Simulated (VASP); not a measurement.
# C (Fddd) in VASP: single point with LDA

Aim: the single point of C with LDA.

All numbers are computed with VASP 6.6.1; they aren't measurements. Logs are shortened: lines on timing, memory, paths and dates and some standing lists are left out, and cuts for length are marked.

### 1 The cell of the first run

Symmetry: Fddd, No. 70, orthorhombic system. The conventional cell has a = 3.236 Å, b = 3.593 Å, c = 3.766 Å, α = 90.00°, β = 90.00°, γ = 90.00°. C (site symmetry 222) has 4 C at 1.53 Å within 2.0 Å.

### 2 Single point, LDA

INCAR

```
PREC = Accurate
ENCUT = 600
EDIFF = 1E-6
ISMEAR = 1
SIGMA = 0.05
LREAL = F
LASPH = T
NELM = 120
ALGO = Normal
ISIF = 2
LWAVE = F
LCHARG = F
GGA = CA
NBANDS = 11
GGA_COMPAT = F
```

KPOINTS

```
Automatic mesh
0
Gamma
  12 12 12
```

POSCAR

```
C
1.0
    0.0000000000      1.8827523762      1.7966710835
    1.6178868602      0.0000000000      1.7966710835
    1.6178868602      1.8827523762      0.0000000000
C
2
Direct
    0.5000000000      0.5000000000      0.5000000000
    0.7500000000      0.7500000000      0.7500000000
```

Potentials or basis: VASP PAW LDA potentials, release 64 (C).

On the command line:

```
cat potpaw_LDA.64/C/POTCAR > POTCAR
mpirun -np 1 vasp_std > vasp.out
```

OUTCAR:

```text
PREC = Accurate
   ENCUT = 600
   EDIFF = 1E-6
   ISMEAR = 1
   LREAL = F
   LASPH = T
   NELM = 120
   ISIF = 2
   GGA = CA

 ion  position               nearest neighbor table
   1  0.500  0.500  0.500-   2 1.53   2 1.53   2 1.53   2 1.53
   2  0.750  0.750  0.750-   1 1.53   1 1.53   1 1.53   1 1.53

  LATTYP: Found a face centered orthorhombic cell.
 ALAT       =     3.2357737204
 B/A-ratio  =     1.1105047749
 C/A-ratio  =     1.1637107776

  Lattice vectors:

 A1 = (   0.0000000000,   1.8827523762,  -1.7966710835)
 A2 = (   1.6178868602,   1.8827523762,   0.0000000000)
 A3 = (   1.6178868602,   0.0000000000,  -1.7966710835)

Analysis of symmetry for initial positions (statically):
=====================================================================
 Subroutine PRICEL returns:
 Original cell was already a primitive cell.

 Routine SETGRP: Setting up the symmetry group for a
 face centered orthorhombic supercell.

 Subroutine GETGRP returns: Found  8 space group operations
 (whereof  4 operations were pure point group operations)
 out of a pool of  8 trial point group operations.

The static configuration has the point symmetry D_2 .
 The point group associated with its full space group is D_2h.

Analysis of symmetry for dynamics (positions and initial velocities):
=====================================================================
 Subroutine PRICEL returns:
 Original cell was already a primitive cell.

 Routine SETGRP: Setting up the symmetry group for a
 face centered orthorhombic supercell.

 Subroutine GETGRP returns: Found  8 space group operations
 (whereof  4 operations were pure point group operations)
 out of a pool of  8 trial point group operations.

The dynamic configuration has the point symmetry D_2 .
 The point group associated with its full space group is D_2h.

 Subroutine INISYM returns: Found  8 space group operations
 (whereof  4 operations are pure point group operations),
 and found     1 'primitive' translations

----------------------------------------------------------------------------------------

                                     Primitive cell

  volume of cell :      10.9456

  direct lattice vectors                    reciprocal lattice vectors
     0.000000000  1.882752376  1.796671083    -0.309045096  0.265568646  0.278292451
     1.617886860  0.000000000  1.796671083     0.309045096 -0.265568646  0.278292451
     1.617886860  1.882752376  0.000000000     0.309045096  0.265568646 -0.278292451

  length of vectors
     2.602457203  2.417764437  2.482400935     0.493439222  0.493439222  0.493439222

  position of ions in fractional coordinates (direct lattice)
     0.500000000  0.500000000  0.500000000
     0.750000000  0.750000000  0.750000000

  ion indices of the primitive-cell ions
   primitive index   ion index
                 1           1
                 2           2

----------------------------------------------------------------------------------------

 KPOINTS: Automatic mesh

Automatic generation of k-mesh.
 Grid dimensions read from file:
 generate k-points for:   12   12   12

 Generating k-lattice:

  Cartesian coordinates                     Fractional coordinates (reciprocal lattice)
    -0.025753758  0.022130721  0.023191038     0.083333333  0.000000000  0.000000000
     0.025753758 -0.022130721  0.023191038     0.000000000  0.083333333  0.000000000
     0.025753758  0.022130721 -0.023191038     0.000000000  0.000000000  0.083333333

  Length of vectors
     0.041119935  0.041119935  0.041119935

  Shift w.r.t. Gamma in fractional coordinates (k-lattice)
     0.000000000  0.000000000  0.000000000

 Subroutine IBZKPT returns following result:
 ===========================================

 Found    280 irreducible k-points:

 Following reciprocal coordinates:
            Coordinates               Weight
  0.000000  0.000000  0.000000      1.000000
  0.083333 -0.000000  0.000000      8.000000
  0.166667  0.000000  0.000000      8.000000
  0.250000  0.000000  0.000000      8.000000
  0.333333  0.000000  0.000000      8.000000
  0.416667  0.000000  0.000000      8.000000
[... 16 lines left out ...]
  0.500000  0.166667 -0.000000      8.000000
 -0.416667  0.166667  0.000000      8.000000
 [... further k-points ...]
   k-points           NKPTS =    280   k-points in BZ     NKDIM =    280   number of bands    NBANDS=     11
   number of dos      NEDOS =    301   number of ions     NIONS =      2
   total plane-waves  NPLWV =   9600
   dimension x,y,z NGX =    24 NGY =   20 NGZ =   20
   dimension x,y,z NGXF=    48 NGYF=   40 NGZF=   40
   ions per type =               2
   NGX,Y,Z   is equivalent  to a cutoff of  15.33, 13.75, 13.39 a.u.
   NGXF,Y,Z  is equivalent  to a cutoff of  30.66, 27.50, 26.79 a.u.
 SYSTEM =  unknown system
   PREC   = accura    normal or accurate (medium, high low for compatibility)
   ISTART =      0    job   : 0-new  1-cont  2-samecut
   ICHARG =      2    charge: 1-file 2-atom 10-const
   ISPIN  =      1    spin polarized calculation?
   LNONCOLLINEAR =      F non collinear calculations
   LSORBIT =      F    spin-orbit coupling
   LASPH  =      T    aspherical Exc in radial PAW
   ENCUT  =  600.0 eV  44.10 Ry    6.64 a.u.   5.20  4.83  4.96*2*pi/ulx,y,z
   NELM   =    120;   NELMIN=  2; NELMDL= -5     # of ELM steps
   EDIFF  = 0.1E-05   stopping-criterion for ELM
   LREAL  =      F    real-space projection
   EDIFFG = 0.1E-04   stopping-criterion for IOM
   NSW    =      0    number of steps for IOM
   IBRION =     -1    ionic relax: 0-MD 1-quasi-New 2-CG
   NFREE  =      0    steps in history (QN), initial steepest desc. (CG)
   ISIF   =      2    stress and relaxation
   ISYM   =      2    0-nonsym 1-usesym 2-fastsym
   POTIM  = 0.5000    time-step for ionic-motion
   TEBEG  =    0.0;   TEEND  =   0.0 temperature during run
   PSTRESS=    0.0 pullay stress
   NELECT =       8.0000    total number of electrons
   NUPDOWN=      -1.0000    fix difference up-down
   EMIN   =  10.00;   EMAX   =-10.00  energy-range for DOS
   EFERMI =   0.00;   METHOD = LEGACY
   ISMEAR =     1;   SIGMA  =   0.05  broadening in eV -4-tet -1-fermi 0-gaus
   EFERMI_NEDOS =   21; number of points for ismear=-14 and -15
   IALGO  =     38    algorithm
   IMIX   =      4    mixing-type and parameters
     AMIX     =   0.40;   BMIX     =  1.00
     AMIX_MAG =   1.60;   BMIX_MAG =  1.00
  volume/ion in A,a.u.               =       5.47        36.93
  Fermi-wavevector in a.u.,A,eV,Ry     =   1.474659  2.786701 29.587478  2.174618
  Thomas-Fermi vector in A             =   2.589403
   LORBIT       =      0    0 simple, 1 ext, 2 COOP (PROOUT), +10 PAW based schemes
   GGA     = CA    functional components
   LHFCALC =     F    Hartree Fock is set to
   AEXX    =    0.0000 exact exchange contribution
   IVDW    =     0    specifies the selected vdW correction
   LEPSILON=     F    determine dielectric tensor
   LRPA    =     F    only Hartree local field effects (RPA)
 non-spin polarized calculation
 Methfessel and Paxton  Order N= 1 SIGMA  =   0.05
  energy-cutoff  :      600.00
  volume of cell :       10.95
 maximum number of plane-waves:       378
 NGX is ok and might be reduce to    24

 number of electron       7.9999999 magnetization

 Free energy of the ion-electron system (eV)
  ---------------------------------------------------
  ext. energy  EPLUGINS =         0.00000000
  ---------------------------------------------------
  free energy    TOTEN  =       -19.87799650 eV

  energy without entropy =      -19.87799818  energy(sigma->0) =      -19.87799706

 E-fermi :  11.4864     XC(G=0): -13.6914

 val. band max:       11.4442955000   @ k =   0.0000   0.0000   0.0000
 cond. band min:      12.4877370617   @ k =   0.0000   0.4167   0.4167
 fundamental gap:      1.0434415616
 Fermi energy:        11.4863896116

 k-point     1 :       0.0000    0.0000    0.0000
  band No.  band energies     occupation
      1     -11.5214      2.00000
      2       9.2265      2.00000
      3      10.1626      2.00000
      4      11.4443      2.00000
      5      15.0508      0.00000
      6      16.3414      0.00000
      7      16.9147      0.00000
      8      24.4062      0.00000
      9      29.9682      0.00000
     10      33.4819      0.00000
     11      34.8391      0.00000

 k-point     2 :       0.0833   -0.0000    0.0000
  band No.  band energies     occupation
      1     -11.3225      2.00000
      2       8.5752      2.00000
      3       9.5367      2.00000
      4      10.8615      2.00000
      5      15.4124      0.00000
      6      16.7955      0.00000
      7      17.5846      0.00000
      8      24.5311      0.00000
      9      30.2728      0.00000
     10      32.0729      0.00000
     11      34.8224      0.00000

 k-point     3 :       0.1667    0.0000    0.0000
  band No.  band energies     occupation
      1     -10.7280      2.00000
      2       6.4369      2.00000
      3       8.5091      2.00000
      4      10.0726      2.00000
      5      16.1008      0.00000
      6      17.5796      0.00000
      7      18.8968      0.00000
      8      24.8958      0.00000
      9      30.5902      0.00000
     10      31.5217      0.00000
     11      33.5038      0.00000
[... 267 lines left out ...]
 k-point    23 :       0.5000    0.1667   -0.0000
  band No.  band energies     occupation
      1      -5.6191      2.00000
      2      -1.8193      2.00000
      3       4.6622      2.00000
      4       6.6966      2.00000
      5      17.7705      0.00000
      6      19.1549      0.00000
      7      23.6472      0.00000
      8      25.1680      0.00000
      9      30.0065      0.00000
     10      33.5720      0.00000
     11      38.2002      0.00000

 k-point    24 :      -0.4167    0.1667    0.0000
  band No.  band energies     occupation
      1      -4.9584      2.00000
      2      -2.5990      2.00000
      3       4.2593      2.00000
      4       6.9384      2.00000
      5      18.0438      0.00000
      6      19.1504      0.00000
      7      23.3289      0.00000
      8      25.8363      0.00000
      9      29.8936      0.00000
     10      34.6254      0.00000
     11      36.1100      0.00000

 [... further k-points ...]

------------------------ aborting loop because EDIFF is reached ----------------------------------------

  FORCE on cell =-STRESS in cart. coord.  units (eV):
  Direction    XX          YY          ZZ          XY          YZ          ZX
  --------------------------------------------------------------------------------------
  -------------------------------------------------------------------------------------
  Total        5.1960131     -4.1258418     -0.2633988      0.0000000      0.0000000      0.0000000
  in kB      760.5729854   -603.9253050    -38.5553335      0.0000000      0.0000000      0.0000000
  external PRESSURE =      39.3641156 kB  Pullay stress =       0.0000000 kB

 VOLUME and BASIS-vectors are now :
 -----------------------------------------------------------------------------
  energy-cutoff  :      600.00
  volume of cell :       10.95
      direct lattice vectors                 reciprocal lattice vectors
     0.000000000  1.882752376  1.796671083    -0.309045096  0.265568646  0.278292451
     1.617886860  0.000000000  1.796671083     0.309045096 -0.265568646  0.278292451
     1.617886860  1.882752376  0.000000000     0.309045096  0.265568646 -0.278292451

 POSITION                                       TOTAL-FORCE (eV/Angst)
 -----------------------------------------------------------------------------------
      1.61789      1.88275      1.79667         0.000000      0.000000     -0.000000
      2.42683      2.82413      2.69501        -0.000000      0.000000      0.000000
 -----------------------------------------------------------------------------------
    total drift:                                0.000000      0.000000      0.000000

  FREE ENERGIE OF THE ION-ELECTRON SYSTEM (eV)
  ---------------------------------------------------
  free  energy   TOTEN  =       -19.8779964980 eV

  energy  without entropy=      -19.8779981757  energy(sigma->0) =      -19.87799706
```

It took 22 s on 1 thread of Intel Xeon 8481C, shared host; peak memory 0.14 GiB.

Results:

```yaml
Free_energy: -19.8780 eV
Pressure: 3.9 GPa
Band_gap_on_the_k_mesh: 1.04 eV (least direct gap 3.61 eV)
```

Stress tensor (GPa, compression positive):
```
 76.06   0.00   0.00
  0.00 -60.39   0.00
  0.00   0.00  -3.86
```

Levels at points of the mesh, in eV from the valence-band top:
| k point | band 1 | band 2 | band 3 | band 4 | band 5 | band 6 | band 7 | band 8 |
| --- | --- | --- | --- | --- | --- | --- | --- | --- |
| (0.00, 0.00, 0.00) | -22.97 | -2.22 | -1.28 | 0.00 | 3.61 | 4.90 | 5.47 | 12.96 |
| (0.50, 0.00, 0.00) | -16.84 | -14.87 | -5.18 | -2.90 | 5.42 | 7.04 | 10.39 | 14.79 |
| (0.50, 0.50, 0.00) | -14.30 | -14.30 | -7.21 | -7.21 | 4.27 | 4.27 | 14.83 | 14.83 |
| (0.50, 0.00, 0.50) | -15.04 | -15.04 | -6.52 | -6.52 | 5.34 | 5.34 | 15.08 | 15.08 |
| (0.00, 0.50, 0.50) | -12.56 | -12.56 | -8.86 | -8.86 | 1.67 | 1.67 | 16.15 | 16.15 |

Caveat: the stress differs along the axes, from -60 to 76 GPa. A hybrid or GW would open this gap; LDA tends to underestimate it.
